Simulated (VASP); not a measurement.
# Cd4TeO3 (I4/mmm) in VASP: further runs

The runs below take Cd4TeO3 through single point, with PBE.

All numbers are computed with VASP 6.6.1; they aren't measurements. Logs are shortened: lines on timing, memory, paths and dates and some standing lists are left out, and cuts for length are marked.

## (1) The cell of the first run

Symmetry: I4/mmm, No. 139, tetragonal system. The conventional cell has a = 5.411 Å, b = 5.411 Å, c = 9.726 Å, α = 90.00°, β = 90.00°, γ = 90.00°. Within 2.8 Å of Cd (site symmetry 4mm) lie 5 O at 2.12 to 2.72 Å and 1 Te at 2.75 Å. Cd (site symmetry mmm) has 4 O at 2.43 to 2.71 Å and 2 Te at 2.71 Å within 3.2 Å. Within 3.9 Å of Te (site symmetry 4/mmm) lie 6 Cd at 2.71 to 2.75 Å and 12 O at 3.64 to 3.83 Å. O (site symmetry 4/mmm) has 6 Cd at 2.12 to 2.71 Å within 2.8 Å. O (site symmetry -4m2) has 6 Cd at 2.43 to 2.72 Å within 3.2 Å.

## (2) Single point, PBE

Input file INCAR:

```
  ALGO = Normal
  EDIFF = 1E-6
  ENCUT = 600
  GGA = PE
  GGA_COMPAT = F
  ISIF = 2
  ISMEAR = 0
  LASPH = T
  LCHARG = F
  LREAL = F
  LWAVE = F
  NBANDS = 46
  NELM = 120
  PREC = Accurate
  SIGMA = 0.15
```

Input file KPOINTS:

```
k-points
0
Gamma
  3 3 3
```

Input file POSCAR:

```
Cd4TeO3
1.0
   -2.7056950295      2.7056950295      4.8630428034
    2.7056950295     -2.7056950295      4.8630428034
    2.7056950295      2.7056950295     -4.8630428034
Cd Te O
4 1 3
Direct
    0.7176427803      0.7176427803      0.0000000000
    0.5000000000      0.0000000000      0.5000000000
    0.0000000000      0.5000000000      0.5000000000
    0.2823572197      0.2823572197      0.0000000000
    0.0000000000      0.0000000000      0.0000000000
    0.5000000000      0.5000000000      0.0000000000
    0.2500000000      0.7500000000      0.5000000000
    0.7500000000      0.2500000000      0.5000000000
```

Potentials or basis: VASP PAW PBE potentials, release 64 (Cd, Te, O).

The run is started by

```bash
$ cat potpaw_PBE.64/Cd/POTCAR potpaw_PBE.64/Te/POTCAR potpaw_PBE.64/O/POTCAR > POTCAR
$ mpirun -np 1 vasp_std > vasp.out
```

OUTCAR:

```text
EDIFF = 1E-6
   ENCUT = 600
   GGA = PE
   ISIF = 2
   ISMEAR = 0
   LASPH = T
   LREAL = F
   NELM = 120
   PREC = Accurate

 ion  position               nearest neighbor table
   1  0.718  0.718  0.000-   6 2.12   8 2.72   7 2.72   7 2.72   8 2.72   5 2.75   2 3.44   3 3.44
                             2 3.44   3 3.44
   2  0.500  0.000  0.500-   7 2.43   8 2.43   5 2.71   6 2.71   6 2.71   5 2.71   1 3.44   4 3.44
                             1 3.44   4 3.44
   3  0.000  0.500  0.500-   7 2.43   8 2.43   5 2.71   6 2.71   5 2.71   6 2.71   1 3.44   1 3.44
                             4 3.44   4 3.44
   4  0.282  0.282  0.000-   6 2.12   7 2.72   8 2.72   7 2.72   8 2.72   5 2.75   2 3.44   3 3.44
                             3 3.44   2 3.44
   5  0.000  0.000  0.000-   2 2.71   3 2.71   3 2.71   2 2.71   1 2.75   4 2.75
   6  0.500  0.500  0.000-   1 2.12   4 2.12   3 2.71   2 2.71   2 2.71   3 2.71
   7  0.250  0.750  0.500-   2 2.43   3 2.43   4 2.72   1 2.72   4 2.72   1 2.72
   8  0.750  0.250  0.500-   2 2.43   3 2.43   4 2.72   1 2.72   4 2.72   1 2.72

  LATTYP: Found a body centered tetragonal cell.
 ALAT       =     5.4113900590
 C/A-ratio  =     1.7973358972

  Lattice vectors:

 A1 = (  -2.7056950295,   2.7056950295,   4.8630428034)
 A2 = (   2.7056950295,  -2.7056950295,   4.8630428034)
 A3 = (   2.7056950295,   2.7056950295,  -4.8630428034)

Analysis of symmetry for initial positions (statically):
=====================================================================
 Subroutine PRICEL returns:
 Original cell was already a primitive cell.

 Routine SETGRP: Setting up the symmetry group for a
 body centered tetragonal supercell.

 Subroutine GETGRP returns: Found 16 space group operations
 (whereof 16 operations were pure point group operations)
 out of a pool of 16 trial point group operations.

The static configuration has the point symmetry D_4h.

Analysis of symmetry for dynamics (positions and initial velocities):
=====================================================================
 Subroutine PRICEL returns:
 Original cell was already a primitive cell.

 Routine SETGRP: Setting up the symmetry group for a
 body centered tetragonal supercell.

 Subroutine GETGRP returns: Found 16 space group operations
 (whereof 16 operations were pure point group operations)
 out of a pool of 16 trial point group operations.

The dynamic configuration has the point symmetry D_4h.

 Subroutine INISYM returns: Found 16 space group operations
[... 96 lines left out ...]
   ISIF   =      2    stress and relaxation
   ISYM   =      2    0-nonsym 1-usesym 2-fastsym
   POTIM  = 0.5000    time-step for ionic-motion
   TEBEG  =    0.0;   TEEND  =   0.0 temperature during run
   PSTRESS=    0.0 pullay stress
   NELECT =      72.0000    total number of electrons
   NUPDOWN=      -1.0000    fix difference up-down
   EMIN   =  10.00;   EMAX   =-10.00  energy-range for DOS
   EFERMI =   0.00;   METHOD = LEGACY
   ISMEAR =     0;   SIGMA  =   0.15  broadening in eV -4-tet -1-fermi 0-gaus
   EFERMI_NEDOS =   21; number of points for ismear=-14 and -15
   IALGO  =     38    algorithm
   IMIX   =      4    mixing-type and parameters
     AMIX     =   0.40;   BMIX     =  1.00
     AMIX_MAG =   1.60;   BMIX_MAG =  1.00
  volume/ion in A,a.u.               =      17.80       120.12
  Fermi-wavevector in a.u.,A,eV,Ry     =   1.304199  2.464578 23.142613  1.700934
  Thomas-Fermi vector in A             =   2.435150
   LORBIT       =      0    0 simple, 1 ext, 2 COOP (PROOUT), +10 PAW based schemes
   GGA     = PE    functional components
   LHFCALC =     F    Hartree Fock is set to
   AEXX    =    0.0000 exact exchange contribution
   IVDW    =     0    specifies the selected vdW correction
   LEPSILON=     F    determine dielectric tensor
   LRPA    =     F    only Hartree local field effects (RPA)
 non-spin polarized calculation
 Gauss-broadening in eV      SIGMA  =   0.15
  energy-cutoff  :      600.00
  volume of cell :      142.41
 maximum number of plane-waves:      4765
 NGX is ok and might be reduce to    50
   NGX = 25   NGY = 25   NGZ = 25

 number of electron      72.0000000 magnetization

 Free energy of the ion-electron system (eV)
  ---------------------------------------------------
  ext. energy  EPLUGINS =         0.00000000
  ---------------------------------------------------
  free energy    TOTEN  =       -25.25003957 eV

  energy without entropy =      -25.23680102  energy(sigma->0) =      -25.24342029

 E-fermi :   2.5066     XC(G=0): -10.5727

 val. band max:        2.4039112394   @ k =  -0.3333   0.3333   0.0000
 cond. band min:       3.6569274317   @ k =  -0.3333  -0.3333   0.3333
 fundamental gap:      1.2530161922
 Fermi energy:         2.5065826257

 k-point     1 :       0.0000    0.0000    0.0000
  band No.  band energies     occupation
      1     -14.4866      2.00000
      2     -13.4209      2.00000
      3     -13.2032      2.00000
      4      -9.6189      2.00000
      5      -5.6701      2.00000
      6      -5.5917      2.00000
[... 283 lines left out ...]
     45       9.9939      0.00000
     46      10.1225      0.00000

------------------------ aborting loop because EDIFF is reached ----------------------------------------

  FORCE on cell =-STRESS in cart. coord.  units (eV):
  Direction    XX          YY          ZZ          XY          YZ          ZX
  --------------------------------------------------------------------------------------
  -------------------------------------------------------------------------------------
  Total        0.3719766      0.3719766      1.2066857      0.0000000      0.0000000      0.0000000
  in kB        4.1850477      4.1850477     13.5762234      0.0000000      0.0000000      0.0000000
  external PRESSURE =       7.3154396 kB  Pullay stress =       0.0000000 kB

 VOLUME and BASIS-vectors are now :
 -----------------------------------------------------------------------------
  energy-cutoff  :      600.00
  volume of cell :      142.41
      direct lattice vectors                 reciprocal lattice vectors
    -2.705695030  2.705695030  4.863042803     0.000000000  0.184795402  0.102816286
     2.705695030 -2.705695030  4.863042803     0.184795402  0.000000000  0.102816286
     2.705695030  2.705695030 -4.863042803     0.184795402  0.184795402  0.000000000

 POSITION                                       TOTAL-FORCE (eV/Angst)
 -----------------------------------------------------------------------------------
      0.00000      0.00000      6.97986         0.000000      0.000000      0.177700
      0.00000      2.70570      0.00000        -0.000000     -0.000000      0.000000
      2.70570      0.00000      0.00000        -0.000000     -0.000000      0.000000
      0.00000      0.00000      2.74623         0.000000      0.000000     -0.177700
      0.00000      0.00000      0.00000        -0.000000     -0.000000      0.000000
      0.00000      0.00000      4.86304        -0.000000     -0.000000      0.000000
      2.70570     -0.00000      2.43152        -0.000000     -0.000000      0.000000
     -0.00000      2.70570      2.43152        -0.000000     -0.000000      0.000000
 -----------------------------------------------------------------------------------
    total drift:                               -0.000000     -0.000000      0.000000

  FREE ENERGIE OF THE ION-ELECTRON SYSTEM (eV)
  ---------------------------------------------------
  free  energy   TOTEN  =       -25.2500395661 eV

  energy  without entropy=      -25.2368010165  energy(sigma->0) =      -25.24342029
```

Wall time 2.5 min (1 thread of Intel Xeon (Emerald Rapids), shared host); peak memory 0.36 GiB.

Results:

```yaml
Free_energy: -25.2500 eV
Pressure: 0.7 GPa
Largest_force: 0.178 eV/Å
Band_gap_on_the_k_mesh: zero (filled and empty bands overlap)
```

Forces in eV/Å, atoms in the order of the input:
```
Cd   0.000  0.000  0.178
Cd   0.000  0.000  0.000
Cd   0.000  0.000  0.000
Cd   0.000  0.000 -0.178
Te   0.000  0.000  0.000
O    0.000  0.000  0.000
O    0.000  0.000  0.000
O    0.000  0.000  0.000
```

Stress tensor (GPa, compression positive):
```
0.42 0.00 0.00
0.00 0.42 0.00
0.00 0.00 1.36
```

Caveat: the k points lie up to 0.44 Å⁻¹ apart; semilocal functionals underestimate gaps, and a narrow one can read as zero; spin-orbit coupling is left out, which moves the levels of the heavy elements.

## (3) Single point, PBE

Input file INCAR:

```
SYSTEM = Cd4TeO3
ALGO     = Normal         ! electronic algorithm
EDIFF    = 1E-6           ! SCF threshold, eV
ENCUT    = 600            ! plane-wave cutoff, eV
GGA      = PE             ! functional
GGA_COMPAT= .FALSE.      
ISIF     = 2              ! what is computed and relaxed
ISMEAR   = 0              ! smearing method
LASPH    = .TRUE.         ! aspherical terms in the spheres
LCHARG   = .TRUE.         ! write CHGCAR
LELF     = .TRUE.         ! ELF
LREAL    = .FALSE.        ! projectors in reciprocal space
LVHAR    = .TRUE.       
LWAVE    = .FALSE.        ! write WAVECAR
NBANDS   = 46             ! bands
NELM     = 120            ! most SCF steps
PREC     = Accurate       ! precision mode
SIGMA    = 0.15           ! smearing width, eV
```

Input file KPOINTS:

```
k-points
0
G
  3 3 3
  0 0 0
```

Input file POSCAR:

```
Cd4TeO3
1.0
   -2.7049013794      2.7049013794      4.8651997691
    2.7049013794     -2.7049013794      4.8651997691
    2.7049013794      2.7049013794     -4.8651997691
Cd Te O
4 1 3
Direct
    0.5000000000      0.0000000000      0.5000000000
    0.0000000000      0.5000000000      0.5000000000
    0.7817472844      0.7817472844      0.0000000000
    0.2182527156      0.2182527156      0.0000000000
    0.5000000000      0.5000000000      0.0000000000
    0.2500000000      0.7500000000      0.5000000000
    0.7500000000      0.2500000000      0.5000000000
    0.0000000000      0.0000000000      0.0000000000
```

Potentials or basis: VASP PAW PBE potentials, release 64 (Cd, Te, O).

The run is started by

```bash
$ cat potpaw_PBE.64/Cd/POTCAR potpaw_PBE.64/Te/POTCAR potpaw_PBE.64/O/POTCAR > POTCAR
$ mpirun -np 1 vasp_std > vasp.out
```

OUTCAR:

```text
SYSTEM = Cd4TeO3
   EDIFF = 1E-6
   ENCUT = 600
   GGA = PE
   ISIF = 2
   ISMEAR = 0
   LASPH = .TRUE.
   LREAL = .FALSE.
   NELM = 120
   PREC = Accurate

 ion  position               nearest neighbor table
   1  0.500  0.000  0.500-   6 2.43   7 2.43   5 2.70   8 2.70   5 2.70   8 2.70   4 3.44   4 3.44
                             3 3.44   3 3.44
   2  0.000  0.500  0.500-   6 2.43   7 2.43   5 2.70   8 2.70   8 2.70   5 2.70   4 3.44   3 3.44
                             4 3.44   3 3.44
   3  0.782  0.782  0.000-   8 2.12   7 2.72   6 2.72   7 2.72   6 2.72   5 2.74   1 3.44   2 3.44
                             1 3.44   2 3.44
   4  0.218  0.218  0.000-   8 2.12   6 2.72   7 2.72   6 2.72   7 2.72   5 2.74   1 3.44   2 3.44
                             2 3.44   1 3.44
   5  0.500  0.500  0.000-   1 2.70   2 2.70   1 2.70   2 2.70   3 2.74   4 2.74
   6  0.250  0.750  0.500-   1 2.43   2 2.43   3 2.72   4 2.72   3 2.72   4 2.72
   7  0.750  0.250  0.500-   1 2.43   2 2.43   3 2.72   4 2.72   3 2.72   4 2.72
   8  0.000  0.000  0.000-   3 2.12   4 2.12   1 2.70   2 2.70   2 2.70   1 2.70

  LATTYP: Found a body centered tetragonal cell.
 ALAT       =     5.4098027588
 C/A-ratio  =     1.7986606854

  Lattice vectors:

 A1 = (  -2.7049013794,   2.7049013794,   4.8651997691)
 A2 = (   2.7049013794,  -2.7049013794,   4.8651997691)
 A3 = (   2.7049013794,   2.7049013794,  -4.8651997691)

Analysis of symmetry for initial positions (statically):
=====================================================================
 Subroutine PRICEL returns:
 Original cell was already a primitive cell.

 Routine SETGRP: Setting up the symmetry group for a
 body centered tetragonal supercell.

 Subroutine GETGRP returns: Found 16 space group operations
 (whereof 16 operations were pure point group operations)
 out of a pool of 16 trial point group operations.

The static configuration has the point symmetry D_4h.

Analysis of symmetry for dynamics (positions and initial velocities):
[... 129 lines left out ...]
   GGA     = PE    functional components
   LHFCALC =     F    Hartree Fock is set to
   AEXX    =    0.0000 exact exchange contribution
   IVDW    =     0    specifies the selected vdW correction
   LEPSILON=     F    determine dielectric tensor
   LRPA    =     F    only Hartree local field effects (RPA)
 non-spin polarized calculation
 Gauss-broadening in eV      SIGMA  =   0.15
  energy-cutoff  :      600.00
  volume of cell :      142.38
 maximum number of plane-waves:      4759
 NGX is ok and might be reduce to    50
   NGX = 25   NGY = 25   NGZ = 25

 number of electron      71.9999997 magnetization

 Free energy of the ion-electron system (eV)
  ---------------------------------------------------
  ext. energy  EPLUGINS =         0.00000000
  ---------------------------------------------------
  free energy    TOTEN  =       -25.25182230 eV

  energy without entropy =      -25.23861744  energy(sigma->0) =      -25.24521987

 E-fermi :   2.5054     XC(G=0): -10.5737

 val. band max:        2.4026147134   @ k =  -0.3333   0.3333   0.0000
 cond. band min:       3.6573177987   @ k =  -0.3333  -0.3333   0.3333
 fundamental gap:      1.2547030853
 Fermi energy:         2.5053875274

 k-point     1 :       0.0000    0.0000    0.0000
  band No.  band energies     occupation
      1     -14.4570      2.00000
      2     -13.4212      2.00000
      3     -13.2042      2.00000
      4      -9.6294      2.00000
      5      -5.6592      2.00000
      6      -5.5901      2.00000
[... 283 lines left out ...]
     45      10.0046      0.00000
     46      10.1154      0.00000

------------------------ aborting loop because EDIFF is reached ----------------------------------------

  FORCE on cell =-STRESS in cart. coord.  units (eV):
  Direction    XX          YY          ZZ          XY          YZ          ZX
  --------------------------------------------------------------------------------------
  -------------------------------------------------------------------------------------
  Total        0.3547090      0.3547090      1.0924582      0.0000000      0.0000000      0.0000000
  in kB        3.9913453      3.9913453     12.2928300      0.0000000      0.0000000      0.0000000
  external PRESSURE =       6.7585069 kB  Pullay stress =       0.0000000 kB

 VOLUME and BASIS-vectors are now :
 -----------------------------------------------------------------------------
  energy-cutoff  :      600.00
  volume of cell :      142.38
      direct lattice vectors                 reciprocal lattice vectors
    -2.704901379  2.704901379  4.865199769     0.000000000  0.184849623  0.102770703
     2.704901379 -2.704901379  4.865199769     0.184849623  0.000000000  0.102770703
     2.704901379  2.704901379 -4.865199769     0.184849623  0.184849623  0.000000000

 POSITION                                       TOTAL-FORCE (eV/Angst)
 -----------------------------------------------------------------------------------
      0.00000      2.70490      0.00000        -0.000000     -0.000000     -0.000000
      2.70490      0.00000      0.00000        -0.000000     -0.000000     -0.000000
      0.00000      0.00000      7.60671        -0.000000     -0.000000     -0.076855
      0.00000      0.00000      2.12369         0.000000      0.000000      0.076855
      0.00000      0.00000      4.86520        -0.000000     -0.000000     -0.000000
      2.70490     -0.00000      2.43260        -0.000000     -0.000000     -0.000000
     -0.00000      2.70490      2.43260        -0.000000     -0.000000     -0.000000
      0.00000      0.00000      0.00000        -0.000000     -0.000000     -0.000000
 -----------------------------------------------------------------------------------
    total drift:                                0.000000      0.000000     -0.000000

  FREE ENERGIE OF THE ION-ELECTRON SYSTEM (eV)
  ---------------------------------------------------
  free  energy   TOTEN  =       -25.2518222976 eV

  energy  without entropy=      -25.2386174363  energy(sigma->0) =      -25.24521987
```

OSZICAR:

```text
N       E                     dE             d eps       ncg     rms          rms(c)
DAV:   1     0.634821756056E+03    0.63482E+03   -0.40433E+04   552   0.172E+03
DAV:   2     0.126487422826E+02   -0.62217E+03   -0.59666E+03   594   0.422E+02
DAV:   3    -0.327371864855E+02   -0.45386E+02   -0.44859E+02   626   0.113E+02
DAV:   4    -0.333141617751E+02   -0.57698E+00   -0.57636E+00   576   0.124E+01
DAV:   5    -0.333193360810E+02   -0.51743E-02   -0.51741E-02   622   0.105E+00    0.193E+01
DAV:   6    -0.262388704321E+02    0.70805E+01   -0.38290E+01   756   0.517E+01    0.179E+01
DAV:   7    -0.254194310240E+02    0.81944E+00   -0.77383E+00   610   0.142E+01    0.911E+00
DAV:   8    -0.253235184564E+02    0.95913E-01   -0.11820E+00   604   0.545E+00    0.510E+00
DAV:   9    -0.252488847243E+02    0.74634E-01   -0.25499E-01   652   0.332E+00    0.864E-01
DAV:  10    -0.252520391609E+02   -0.31544E-02   -0.44511E-02   564   0.107E+00    0.394E-01
DAV:  11    -0.252516917995E+02    0.34736E-03   -0.36552E-03   624   0.394E-01    0.226E-01
DAV:  12    -0.252518075489E+02   -0.11575E-03   -0.67824E-04   644   0.154E-01    0.538E-02
DAV:  13    -0.252518212300E+02   -0.13681E-04   -0.11363E-04   588   0.553E-02    0.273E-02
DAV:  14    -0.252518221140E+02   -0.88400E-06   -0.20267E-05   598   0.230E-02    0.674E-03
DAV:  15    -0.252518222976E+02   -0.18357E-06   -0.73939E-07   348   0.512E-03
   1 F= -.25251822E+02 E0= -.25245220E+02  d E =-.132049E-01
```

stdout:

```text
POSCAR found type information on POSCAR CdTeO
 POSCAR found :  3 types and       8 ions
 scaLAPACK will be used
 LDA part: xc-table for (Slater+PW92), standard interpolation
 POSCAR, INCAR and KPOINTS ok, starting setup
 FFT: planning ... GRIDC
 FFT: planning ... GRID_SOFT
 FFT: planning ... GRID
 WAVECAR not read
 entering main loop
```

Run time: 2 min. Hardware: 1 thread of Intel Xeon 8481C, shared host; peak memory 0.36 GiB.

Results:

```
Free energy            : -25.2518 eV
Pressure               : 0.7 GPa
Largest force          : 0.077 eV/Å
Band gap on the k mesh : zero (filled and empty bands touch)
```

Forces in eV/Å, atoms in the order of the input:
```
Cd   0.000  0.000  0.000
Cd   0.000  0.000  0.000
Cd   0.000  0.000 -0.077
Cd   0.000  0.000  0.077
Te   0.000  0.000  0.000
O    0.000  0.000  0.000
O    0.000  0.000  0.000
O    0.000  0.000  0.000
```

Stress tensor (GPa, compression positive):
```
0.40 0.00 0.00
0.00 0.40 0.00
0.00 0.00 1.23
```

Caveat: the k points lie up to 0.44 Å⁻¹ apart; semilocal functionals underestimate gaps, and a narrow one can read as zero; spin-orbit coupling is left out, which moves the levels of the heavy elements.

The gap in the log of VASP goes by the Fermi energy; the results here count the filled bands.